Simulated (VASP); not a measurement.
# Sn2Ge3 (Pm-3m) in VASP: further runs

The runs below take Sn2Ge3 through single point, relaxation of cell and atoms, with PBE.

Everything below comes from runs of VASP 6.6.1. Logs are shortened: lines on timing, memory, paths and dates and some standing lists are left out, and cuts for length are marked.

### 1 The cell of the first run

Symmetry: Pm-3m, No. 221, cubic system. The conventional cell has a = 5.307 Å, b = 5.307 Å, c = 5.307 Å, α = 90.00°, β = 90.00°, γ = 90.00°. Sn (site symmetry m-3m) has 12 Ge at 3.75 Å and 8 Sn at 4.60 Å within 4.9 Å. Sn (site symmetry m-3m) has 6 Ge at 2.65 Å within 3.5 Å. Ge (site symmetry 4/mmm) has 2 Sn at 2.65 Å within 3.5 Å.

The cell was generated, and may not be a known phase.

### 2 Single point, PBE

INCAR

```
SYSTEM = Sn2Ge3
  PREC = Accurate
  ENCUT = 500
  EDIFF = 1E-6
  ISMEAR = 0
  SIGMA = 0.2
  LREAL = .FALSE.
  LASPH = .TRUE.
  NELM = 120
  ALGO = Normal
  ISIF = 2
  LWAVE = .FALSE.
  LCHARG = .FALSE.
  GGA = PE
  NBANDS = 81
  GGA_COMPAT = .FALSE.
```

KPOINTS

```
Automatic mesh
0
G
  3 3 3
  0 0 0
```

POSCAR

```
Sn2Ge3
1.0
    0.0000000000      5.3069967206      5.3069967206
    5.3069967206      0.0000000000      5.3069967206
    5.3069967206      5.3069967206      0.0000000000
Sn Ge
4 6
Direct
    0.2500000000      0.2500000000      0.2500000000
    0.0000000000      0.0000000000      0.0000000000
    0.5000000000      0.5000000000      0.5000000000
    0.7500000000      0.7500000000      0.7500000000
    0.2499978703      0.7500021297      0.7500021297
    0.7500021297      0.2499978703      0.2499978703
    0.7500021297      0.2499978703      0.7500021297
    0.2499978703      0.7500021297      0.2499978703
    0.7500021297      0.7500021297      0.2499978703
    0.2499978703      0.2499978703      0.7500021297
```

Potentials or basis: VASP PAW PBE potentials, release 64 (Sn_d, Ge_d).

Run with:

```console
$ cat potpaw_PBE.64/Sn_d/POTCAR potpaw_PBE.64/Ge_d/POTCAR > POTCAR
$ mpirun -np 1 vasp_std > vasp.out
```

OUTCAR:

```text
SYSTEM = Sn2Ge3
   PREC = Accurate
   ENCUT = 500
   EDIFF = 1E-6
   ISMEAR = 0
   LREAL = .FALSE.
   LASPH = .TRUE.
   NELM = 120
   ISIF = 2
   GGA = PE

 ion  position               nearest neighbor table
   1  0.250  0.250  0.250-
   2  0.000  0.000  0.000-   5 2.65   6 2.65   7 2.65   8 2.65   9 2.65  10 2.65
   3  0.500  0.500  0.500-   5 2.65   6 2.65   7 2.65   8 2.65   9 2.65  10 2.65
   4  0.750  0.750  0.750-
   5  0.250  0.750  0.750-   2 2.65   3 2.65
   6  0.750  0.250  0.250-   2 2.65   3 2.65
   7  0.750  0.250  0.750-   2 2.65   3 2.65
   8  0.250  0.750  0.250-   2 2.65   3 2.65
   9  0.750  0.750  0.250-   2 2.65   3 2.65
  10  0.250  0.250  0.750-   2 2.65   3 2.65

  LATTYP: Found a face centered cubic cell.
 ALAT       =    10.6139934412

  Lattice vectors:

 A1 = (   0.0000000000,   5.3069967206,   5.3069967206)
 A2 = (   5.3069967206,   0.0000000000,   5.3069967206)
 A3 = (   5.3069967206,   5.3069967206,   0.0000000000)

Analysis of symmetry for initial positions (statically):
=====================================================================
 Subroutine PRICEL returns following result:

  LATTYP: Found a simple cubic cell.
 ALAT       =     5.3069967206

  Lattice vectors:

 A1 = (  -5.3069967206,   0.0000000000,   0.0000000000)
 A2 = (   0.0000000000,   0.0000000000,   5.3069967206)
 A3 = (   0.0000000000,   5.3069967206,   0.0000000000)

   2 primitive cells build up your supercell.

 Routine SETGRP: Setting up the symmetry group for a
 face centered cubic supercell.

 Subroutine GETGRP returns: Found 48 space group operations
 (whereof 48 operations were pure point group operations)
 out of a pool of 48 trial point group operations.

The static configuration has the point symmetry O_h .

Analysis of symmetry for dynamics (positions and initial velocities):
=====================================================================
 Subroutine PRICEL returns following result:

  LATTYP: Found a simple cubic cell.
 ALAT       =     5.3069967206

  Lattice vectors:

 A1 = (  -5.3069967206,   0.0000000000,   0.0000000000)
 A2 = (   0.0000000000,   0.0000000000,   5.3069967206)
 A3 = (   0.0000000000,   5.3069967206,   0.0000000000)

   2 primitive cells build up your supercell.

 Routine SETGRP: Setting up the symmetry group for a
 face centered cubic supercell.

 Subroutine GETGRP returns: Found 48 space group operations
 (whereof 48 operations were pure point group operations)
 out of a pool of 48 trial point group operations.

The dynamic configuration has the point symmetry O_h .

 Subroutine INISYM returns: Found 48 space group operations
 (whereof 48 operations are pure point group operations),
 and found     2 'primitive' translations

----------------------------------------------------------------------------------------

                                     Primitive cell

  volume of cell :     149.4674

  direct lattice vectors                    reciprocal lattice vectors
    -5.306996721  0.000000000  0.000000000    -0.188430491  0.000000000  0.000000000
     0.000000000  0.000000000  5.306996721     0.000000000  0.000000000  0.188430491
     0.000000000  5.306996721  0.000000000     0.000000000  0.188430491  0.000000000

  length of vectors
     5.306996721  5.306996721  5.306996721     0.188430491  0.188430491  0.188430491

  position of ions in fractional coordinates (direct lattice)
     0.500000000  0.500000000  0.500000000
     0.000000000  0.000000000  0.000000000
     0.500004259  0.000000000  0.000000000
     1.000000000  0.000000000  0.499995741
     1.000000000  0.499995741  0.000000000

  ion indices of the primitive-cell ions
   primitive index   ion index
                 1           1
                 2           2
                 3           6
                 4           8
                 5          10

----------------------------------------------------------------------------------------

 KPOINTS: Automatic mesh

Automatic generation of k-mesh.
 Grid dimensions read from file:
 generate k-points for:    3    3    3

 Generating k-lattice:

  Cartesian coordinates                     Fractional coordinates (reciprocal lattice)
    -0.031405082  0.031405082  0.031405082     0.333333333  0.000000000  0.000000000
     0.031405082 -0.031405082  0.031405082     0.000000000  0.333333333  0.000000000
     0.031405082  0.031405082 -0.031405082     0.000000000  0.000000000  0.333333333

  Length of vectors
     0.054395197  0.054395197  0.054395197

  Shift w.r.t. Gamma in fractional coordinates (k-lattice)
     0.000000000  0.000000000  0.000000000

 Subroutine IBZKPT returns following result:
 ===========================================

 Found      4 irreducible k-points:

 Following reciprocal coordinates:
            Coordinates               Weight
  0.000000  0.000000  0.000000      1.000000
  0.333333  0.000000  0.000000      8.000000
  0.333333  0.333333  0.000000      6.000000
 -0.333333  0.333333  0.000000     12.000000
   k-points           NKPTS =      4   k-points in BZ     NKDIM =      4   number of bands    NBANDS=     81
   number of dos      NEDOS =    301   number of ions     NIONS =     10
   total plane-waves  NPLWV = 175616
   dimension x,y,z NGX =    56 NGY =   56 NGZ =   56
   dimension x,y,z NGXF=   112 NGYF=  112 NGZF=  112
   ions per type =               4   6
   NGX,Y,Z   is equivalent  to a cutoff of  12.40, 12.40, 12.40 a.u.
   NGXF,Y,Z  is equivalent  to a cutoff of  24.81, 24.81, 24.81 a.u.
 SYSTEM =  Sn2Ge3
   PREC   = accura    normal or accurate (medium, high low for compatibility)
   ISTART =      0    job   : 0-new  1-cont  2-samecut
   ICHARG =      2    charge: 1-file 2-atom 10-const
   ISPIN  =      1    spin polarized calculation?
   LNONCOLLINEAR =      F non collinear calculations
   LSORBIT =      F    spin-orbit coupling
   LASPH  =      T    aspherical Exc in radial PAW
   ENCUT  =  500.0 eV  36.75 Ry    6.06 a.u.  13.68 13.68 13.68*2*pi/ulx,y,z
   NELM   =    120;   NELMIN=  2; NELMDL= -5     # of ELM steps
   EDIFF  = 0.1E-05   stopping-criterion for ELM
   LREAL  =      F    real-space projection
   EDIFFG = 0.1E-04   stopping-criterion for IOM
   NSW    =      0    number of steps for IOM
   IBRION =     -1    ionic relax: 0-MD 1-quasi-New 2-CG
   NFREE  =      0    steps in history (QN), initial steepest desc. (CG)
   ISIF   =      2    stress and relaxation
   ISYM   =      2    0-nonsym 1-usesym 2-fastsym
   POTIM  = 0.5000    time-step for ionic-motion
   TEBEG  =    0.0;   TEEND  =   0.0 temperature during run
   PSTRESS=    0.0 pullay stress
   NELECT =     140.0000    total number of electrons
   NUPDOWN=      -1.0000    fix difference up-down
   EMIN   =  10.00;   EMAX   =-10.00  energy-range for DOS
   EFERMI =   0.00;   METHOD = LEGACY
   ISMEAR =     0;   SIGMA  =   0.20  broadening in eV -4-tet -1-fermi 0-gaus
   EFERMI_NEDOS =   21; number of points for ismear=-14 and -15
   IALGO  =     38    algorithm
   IMIX   =      4    mixing-type and parameters
     AMIX     =   0.40;   BMIX     =  1.00
     AMIX_MAG =   1.60;   BMIX_MAG =  1.00
  volume/ion in A,a.u.               =      29.89       201.73
  Fermi-wavevector in a.u.,A,eV,Ry     =   1.271331  2.402468 21.990864  1.616283
  Thomas-Fermi vector in A             =   2.404270
   LORBIT       =      0    0 simple, 1 ext, 2 COOP (PROOUT), +10 PAW based schemes
   GGA     = PE    functional components
   LHFCALC =     F    Hartree Fock is set to
   AEXX    =    0.0000 exact exchange contribution
   IVDW    =     0    specifies the selected vdW correction
   LEPSILON=     F    determine dielectric tensor
   LRPA    =     F    only Hartree local field effects (RPA)
 non-spin polarized calculation
 Gauss-broadening in eV      SIGMA  =   0.20
  energy-cutoff  :      500.00
  volume of cell :      298.93
 maximum number of plane-waves:      7631
   NGX = 27   NGY = 27   NGZ = 27

 number of electron     140.0000016 magnetization

 Free energy of the ion-electron system (eV)
  ---------------------------------------------------
  ext. energy  EPLUGINS =         0.00000000
  ---------------------------------------------------
  free energy    TOTEN  =       -34.53327800 eV

  energy without entropy =      -34.34655627  energy(sigma->0) =      -34.43991713

 E-fermi :   4.2437     XC(G=0):  -9.3139

 val. band max:        4.1969110623   @ k =  -0.3333   0.3333   0.0000
 cond. band min:       4.2797949656   @ k =  -0.3333   0.3333   0.0000
 fundamental gap:      0.0828839033
 Fermi energy:         4.2437009059

 k-point     1 :       0.0000    0.0000    0.0000
  band No.  band energies     occupation
      1     -20.4184      2.00000
      2     -20.4184      2.00000
      3     -20.4177      2.00000
      4     -20.4151      2.00000
      5     -20.4151      2.00000
      6     -20.4149      2.00000
[... 73 lines left out ...]
     80       7.4627      0.00000
     81       8.0192      0.00000

 k-point     2 :       0.3333    0.0000    0.0000
  band No.  band energies     occupation
      1     -20.4169      2.00000
      2     -20.4164      2.00000
      3     -20.4164      2.00000
      4     -20.4155      2.00000
      5     -20.4151      2.00000
      6     -20.4151      2.00000
[... 73 lines left out ...]
     80       6.8237      0.00000
     81       7.7743      0.00000

 k-point     3 :       0.3333    0.3333    0.0000
  band No.  band energies     occupation
      1     -20.4174      2.00000
      2     -20.4169      2.00000
      3     -20.4167      2.00000
      4     -20.4148      2.00000
      5     -20.4148      2.00000
      6     -20.4148      2.00000
[... 73 lines left out ...]
     80       6.7840      0.00000
     81       7.2036      0.00000

 k-point     4 :      -0.3333    0.3333    0.0000
  band No.  band energies     occupation
      1     -20.4161      2.00000
      2     -20.4159      2.00000
      3     -20.4158      2.00000
      4     -20.4156      2.00000
      5     -20.4156      2.00000
      6     -20.4148      2.00000
[... 73 lines left out ...]
     80       6.2599      0.00000
     81       7.1991      0.00000

------------------------ aborting loop because EDIFF is reached ----------------------------------------

  FORCE on cell =-STRESS in cart. coord.  units (eV):
  Direction    XX          YY          ZZ          XY          YZ          ZX
  --------------------------------------------------------------------------------------
  -------------------------------------------------------------------------------------
  Total        0.0038588      0.0038588      0.0038588      0.0000000      0.0000000      0.0000000
  in kB        0.0206818      0.0206818      0.0206818      0.0000000      0.0000000      0.0000000
  external PRESSURE =       0.0206818 kB  Pullay stress =       0.0000000 kB

 VOLUME and BASIS-vectors are now :
 -----------------------------------------------------------------------------
  energy-cutoff  :      500.00
  volume of cell :      298.93
      direct lattice vectors                 reciprocal lattice vectors
     0.000000000  5.306996721  5.306996721    -0.094215246  0.094215246  0.094215246
     5.306996721  0.000000000  5.306996721     0.094215246 -0.094215246  0.094215246
     5.306996721  5.306996721  0.000000000     0.094215246  0.094215246 -0.094215246

 POSITION                                       TOTAL-FORCE (eV/Angst)
 -----------------------------------------------------------------------------------
      2.65350      2.65350      2.65350         0.000000      0.000000     -0.000000
      0.00000      0.00000      0.00000        -0.000000      0.000000     -0.000000
      5.30700      5.30700      5.30700        -0.000000      0.000000     -0.000000
      7.96050      7.96050      7.96050        -0.000000      0.000000     -0.000000
      7.96052      5.30700      5.30700         0.000000      0.000000     -0.000000
      2.65348      5.30700      5.30700        -0.000000      0.000000     -0.000000
      5.30700      7.96052      5.30700        -0.000000      0.000000     -0.000000
      5.30700      2.65348      5.30700        -0.000000     -0.000000     -0.000000
      5.30700      5.30700      7.96052        -0.000000      0.000000      0.000000
      5.30700      5.30700      2.65348        -0.000000      0.000000     -0.000000
 -----------------------------------------------------------------------------------
    total drift:                                0.000000      0.000000      0.000000

  FREE ENERGIE OF THE ION-ELECTRON SYSTEM (eV)
  ---------------------------------------------------
  free  energy   TOTEN  =       -34.5332779989 eV

  energy  without entropy=      -34.3465562708  energy(sigma->0) =      -34.43991713
```

Run time: 2 min. Hardware: 1 thread of Intel Xeon 8481C, shared host; peak memory 0.44 GiB.

Results:

```yaml
Free_energy: -34.5333 eV
Pressure: 0.0 GPa
Band_gap_on_the_k_mesh: zero (bands 70 and 71 overlap by 1.17 eV)
```

Caveat: spin-orbit coupling is left out, which moves the levels of the heavy elements.

[end of part 1 of 2]

The gap in the log of VASP goes by the Fermi energy; the results here count the filled bands.